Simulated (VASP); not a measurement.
# Cs (Im-3m) in VASP: single point with PBE

Aim: the single point of Cs with PBE.

Everything below comes from runs of VASP 6.6.1. Logs are shortened: lines on timing, memory, paths and dates and some standing lists are left out, and cuts for length are marked.

## (1) The cell of the first run

The structure is cubic, space group Im-3m (No. 229). The conventional cell has a = 6.157 Å, b = 6.157 Å, c = 6.157 Å, α = 90.00°, β = 90.00°, γ = 90.00°.

## (2) Single point, PBE

Input file INCAR:

```
PREC     = Accurate       # precision mode
ENCUT    = 500            # plane-wave cutoff, eV
EDIFF    = 1E-6           # SCF threshold, eV
ISMEAR   = 0              # smearing method
SIGMA    = 0.1            # smearing width, eV
LREAL    = F              # projectors in reciprocal space
LASPH    = T              # aspherical terms in the spheres
NELM     = 120            # most SCF steps
ALGO     = Normal         # electronic algorithm
ISIF     = 2              # what is computed and relaxed
LWAVE    = F              # write WAVECAR
LCHARG   = F              # write CHGCAR
GGA      = PE             # functional
NBANDS   = 10             # bands
GGA_COMPAT= F
```

Input file KPOINTS:

```
Automatic mesh
0
Gamma
  10 10 10
```

Input file POSCAR:

```
Cs
1.0
   -3.0783296141      3.0783296141      3.0783296141
    3.0783296141     -3.0783296141      3.0783296141
    3.0783296141      3.0783296141     -3.0783296141
Cs
1
Direct
    0.0000000000      0.0000000000      0.0000000000
```

Potentials or basis: VASP PAW PBE potentials, release 64 (Cs_sv).

Command:

```bash
cat potpaw_PBE.64/Cs_sv/POTCAR > POTCAR
mpirun -np 1 vasp_std > vasp.out
```

OUTCAR:

```text
PREC = Accurate
   ENCUT = 500
   EDIFF = 1E-6
   ISMEAR = 0
   LREAL = F
   LASPH = T
   NELM = 120
   ISIF = 2
   GGA = PE

 ion  position               nearest neighbor table
   1  0.000  0.000  0.000-

  LATTYP: Found a body centered cubic cell.
 ALAT       =     6.1566592282

  Lattice vectors:

 A1 = (  -3.0783296141,   3.0783296141,   3.0783296141)
 A2 = (   3.0783296141,  -3.0783296141,   3.0783296141)
 A3 = (   3.0783296141,   3.0783296141,  -3.0783296141)

Analysis of symmetry for initial positions (statically):
=====================================================================
 Subroutine PRICEL returns:
 Original cell was already a primitive cell.

 Routine SETGRP: Setting up the symmetry group for a
 body centered cubic supercell.

 Subroutine GETGRP returns: Found 48 space group operations
 (whereof 48 operations were pure point group operations)
 out of a pool of 48 trial point group operations.

The static configuration has the point symmetry O_h .

Analysis of symmetry for dynamics (positions and initial velocities):
=====================================================================
 Subroutine PRICEL returns:
 Original cell was already a primitive cell.

 Routine SETGRP: Setting up the symmetry group for a
 body centered cubic supercell.

 Subroutine GETGRP returns: Found 48 space group operations
 (whereof 48 operations were pure point group operations)
 out of a pool of 48 trial point group operations.

The dynamic configuration has the point symmetry O_h .

 Subroutine INISYM returns: Found 48 space group operations
 (whereof 48 operations are pure point group operations),
 and found     1 'primitive' translations

----------------------------------------------------------------------------------------

                                     Primitive cell

  volume of cell :     116.6824

  direct lattice vectors                    reciprocal lattice vectors
    -3.078329614  3.078329614  3.078329614     0.000000000  0.162425751  0.162425751
     3.078329614 -3.078329614  3.078329614     0.162425751  0.000000000  0.162425751
     3.078329614  3.078329614 -3.078329614     0.162425751  0.162425751  0.000000000

  length of vectors
     5.331823294  5.331823294  5.331823294     0.229704700  0.229704700  0.229704700

  position of ions in fractional coordinates (direct lattice)
     0.000000000  0.000000000  0.000000000

  ion indices of the primitive-cell ions
   primitive index   ion index
                 1           1

----------------------------------------------------------------------------------------

 KPOINTS: Automatic mesh

Automatic generation of k-mesh.
 Grid dimensions read from file:
 generate k-points for:   10   10   10

 Generating k-lattice:

  Cartesian coordinates                     Fractional coordinates (reciprocal lattice)
     0.000000000  0.016242575  0.016242575     0.100000000  0.000000000  0.000000000
     0.016242575  0.000000000  0.016242575     0.000000000  0.100000000  0.000000000
     0.016242575  0.016242575  0.000000000     0.000000000  0.000000000  0.100000000

  Length of vectors
     0.022970470  0.022970470  0.022970470

  Shift w.r.t. Gamma in fractional coordinates (k-lattice)
     0.000000000  0.000000000  0.000000000

 Subroutine IBZKPT returns following result:
 ===========================================

 Found     47 irreducible k-points:

 Following reciprocal coordinates:
            Coordinates               Weight
  0.000000  0.000000  0.000000      1.000000
  0.100000  0.000000  0.000000     12.000000
  0.200000  0.000000  0.000000     12.000000
  0.300000  0.000000  0.000000     12.000000
  0.400000  0.000000  0.000000     12.000000
  0.500000  0.000000  0.000000      6.000000
[... 16 lines left out ...]
  0.300000  0.300000  0.100000      8.000000
 -0.300000  0.300000  0.100000     24.000000
 [... further k-points ...]
   k-points           NKPTS =     47   k-points in BZ     NKDIM =     47   number of bands    NBANDS=     10
   number of dos      NEDOS =    301   number of ions     NIONS =      1
   total plane-waves  NPLWV =  64000
   dimension x,y,z NGX =    40 NGY =   40 NGZ =   40
   dimension x,y,z NGXF=    80 NGYF=   80 NGZF=   80
   ions per type =               1
   NGX,Y,Z   is equivalent  to a cutoff of  12.47, 12.47, 12.47 a.u.
   NGXF,Y,Z  is equivalent  to a cutoff of  24.94, 24.94, 24.94 a.u.
 SYSTEM =  unknown system
   PREC   = accura    normal or accurate (medium, high low for compatibility)
   ISTART =      0    job   : 0-new  1-cont  2-samecut
   ICHARG =      2    charge: 1-file 2-atom 10-const
   ISPIN  =      1    spin polarized calculation?
   LNONCOLLINEAR =      F non collinear calculations
   LSORBIT =      F    spin-orbit coupling
   LASPH  =      T    aspherical Exc in radial PAW
   ENCUT  =  500.0 eV  36.75 Ry    6.06 a.u.   9.72  9.72  9.72*2*pi/ulx,y,z
   NELM   =    120;   NELMIN=  2; NELMDL= -5     # of ELM steps
   EDIFF  = 0.1E-05   stopping-criterion for ELM
   LREAL  =      F    real-space projection
   EDIFFG = 0.1E-04   stopping-criterion for IOM
   NSW    =      0    number of steps for IOM
   IBRION =     -1    ionic relax: 0-MD 1-quasi-New 2-CG
   NFREE  =      0    steps in history (QN), initial steepest desc. (CG)
   ISIF   =      2    stress and relaxation
   ISYM   =      2    0-nonsym 1-usesym 2-fastsym
   POTIM  = 0.5000    time-step for ionic-motion
   TEBEG  =    0.0;   TEEND  =   0.0 temperature during run
   PSTRESS=    0.0 pullay stress
   NELECT =       9.0000    total number of electrons
   NUPDOWN=      -1.0000    fix difference up-down
   EMIN   =  10.00;   EMAX   =-10.00  energy-range for DOS
   EFERMI =   0.00;   METHOD = LEGACY
   ISMEAR =     0;   SIGMA  =   0.10  broadening in eV -4-tet -1-fermi 0-gaus
   EFERMI_NEDOS =   21; number of points for ismear=-14 and -15
   IALGO  =     38    algorithm
   IMIX   =      4    mixing-type and parameters
     AMIX     =   0.40;   BMIX     =  1.00
     AMIX_MAG =   1.60;   BMIX_MAG =  1.00
  volume/ion in A,a.u.               =     116.68       787.41
  Fermi-wavevector in a.u.,A,eV,Ry     =   0.696873  1.316900  6.607432  0.485633
  Thomas-Fermi vector in A             =   1.780044
   LORBIT       =      0    0 simple, 1 ext, 2 COOP (PROOUT), +10 PAW based schemes
   GGA     = PE    functional components
   LHFCALC =     F    Hartree Fock is set to
   AEXX    =    0.0000 exact exchange contribution
   IVDW    =     0    specifies the selected vdW correction
   LEPSILON=     F    determine dielectric tensor
   LRPA    =     F    only Hartree local field effects (RPA)
 non-spin polarized calculation
 Gauss-broadening in eV      SIGMA  =   0.10
  energy-cutoff  :      500.00
  volume of cell :      116.68
 maximum number of plane-waves:      3043
   NGX = 19   NGY = 19   NGZ = 19

 number of electron       9.0000002 magnetization

 Free energy of the ion-electron system (eV)
  ---------------------------------------------------
  ext. energy  EPLUGINS =         0.00000000
  ---------------------------------------------------
  free energy    TOTEN  =        -0.85135551 eV

  energy without entropy =       -0.84211610  energy(sigma->0) =       -0.84673580

 E-fermi :   0.4236     XC(G=0):  -5.3709

 val. band max:        0.3868390022   @ k =  -0.3000   0.3000   0.3000
 cond. band min:       0.4392941626   @ k =   0.3000   0.2000   0.0000
 fundamental gap:      0.0524551604
 Fermi energy:         0.4235731120

 k-point     1 :       0.0000    0.0000    0.0000
  band No.  band energies     occupation
      1     -23.4483      2.00000
      2     -10.1936      2.00000
      3     -10.1936      2.00000
      4     -10.1936      2.00000
      5      -1.2457      2.00000
      6       2.9015      0.00000
      7       2.9015      0.00000
      8       2.9015      0.00000
      9       3.7490      0.00000
     10       3.7490      0.00000

 k-point     2 :       0.1000    0.0000    0.0000
  band No.  band energies     occupation
      1     -23.4476      2.00000
      2     -10.2065      2.00000
      3     -10.1978      2.00000
      4     -10.1936      2.00000
      5      -1.1368      2.00000
      6       2.7841      0.00000
      7       2.7938      0.00000
      8       3.0103      0.00000
      9       3.5828      0.00000
     10       3.7296      0.00000

 k-point     3 :       0.2000    0.0000    0.0000
  band No.  band energies     occupation
      1     -23.4461      2.00000
      2     -10.2397      2.00000
      3     -10.2087      2.00000
      4     -10.1936      2.00000
      5      -0.8254      2.00000
      6       2.3929      0.00000
      7       2.5320      0.00000
      8       3.3319      0.00000
      9       3.5450      0.00000
     10       3.7218      0.00000

 k-point     4 :       0.3000    0.0000    0.0000
  band No.  band energies     occupation
      1     -23.4441      2.00000
      2     -10.2800      2.00000
      3     -10.2221      2.00000
      4     -10.1936      2.00000
      5      -0.3595      2.00000
      6       1.9098      0.00000
      7       2.2867      0.00000
      8       3.6559      0.00000
      9       3.8019      0.00000
     10       3.8511      0.00000
[... 222 lines left out ...]
 k-point    22 :      -0.2000    0.2000    0.1000
  band No.  band energies     occupation
      1     -23.4455      2.00000
      2     -10.2397      2.00000
      3     -10.2131      2.00000
      4     -10.2039      2.00000
      5      -0.7232      2.00000
      6       2.4189      0.00000
      7       2.5845      0.00000
      8       3.0396      0.00000
      9       3.3040      0.00000
     10       4.0598      0.00000

 k-point    23 :       0.3000    0.3000    0.1000
  band No.  band energies     occupation
      1     -23.4416      2.00000
      2     -10.2756      2.00000
      3     -10.2756      2.00000
      4     -10.2208      2.00000
      5       1.3041      0.00000
      6       1.3380      0.00000
      7       1.3380      0.00000
      8       3.2393      0.00000
      9       4.1456      0.00000
     10       4.1456      0.00000

 k-point    24 :      -0.3000    0.3000    0.1000
  band No.  band energies     occupation
      1     -23.4436      2.00000
      2     -10.2782      2.00000
      3     -10.2267      2.00000
      4     -10.2035      2.00000
      5      -0.2636      2.00000
      6       1.9148      0.00000
      7       2.3624      0.00000
      8       3.1500      0.00000
      9       3.8147      0.00000
     10       4.0935      0.00000

 [... further k-points ...]

------------------------ aborting loop because EDIFF is reached ----------------------------------------

  FORCE on cell =-STRESS in cart. coord.  units (eV):
  Direction    XX          YY          ZZ          XY          YZ          ZX
  --------------------------------------------------------------------------------------
  -------------------------------------------------------------------------------------
  Total        0.0003413      0.0003413      0.0003413     -0.0000000      0.0000000     -0.0000000
  in kB        0.0046859      0.0046859      0.0046859     -0.0000000      0.0000000     -0.0000000
  external PRESSURE =       0.0046859 kB  Pullay stress =       0.0000000 kB

 VOLUME and BASIS-vectors are now :
 -----------------------------------------------------------------------------
  energy-cutoff  :      500.00
  volume of cell :      116.68
      direct lattice vectors                 reciprocal lattice vectors
    -3.078329614  3.078329614  3.078329614     0.000000000  0.162425751  0.162425751
     3.078329614 -3.078329614  3.078329614     0.162425751  0.000000000  0.162425751
     3.078329614  3.078329614 -3.078329614     0.162425751  0.162425751  0.000000000

 POSITION                                       TOTAL-FORCE (eV/Angst)
 -----------------------------------------------------------------------------------
      0.00000      0.00000      0.00000         0.000000     -0.000000      0.000000
 -----------------------------------------------------------------------------------
    total drift:                               -0.000000     -0.000000     -0.000000

  FREE ENERGIE OF THE ION-ELECTRON SYSTEM (eV)
  ---------------------------------------------------
  free  energy   TOTEN  =        -0.8513555054 eV

  energy  without entropy=       -0.8421161020  energy(sigma->0) =       -0.84673580
```

Run time: 26 s. Hardware: 1 thread of Intel Xeon Platinum 8259CL at 2.50GHz (Skylake/Cascade Lake), shared host; peak memory 0.25 GiB.

Results:

| Item | Value |
| --- | --- |
| Free energy | -0.8514 eV |
| Pressure | 0.0 GPa |
| Band gap on the k mesh | zero (an odd number of electrons rules out a gap without spin polarisation) |

Caveat: spin-orbit coupling is left out, which moves the levels of the heavy elements.

The gap in the log of VASP goes by the Fermi energy; the results here count the filled bands.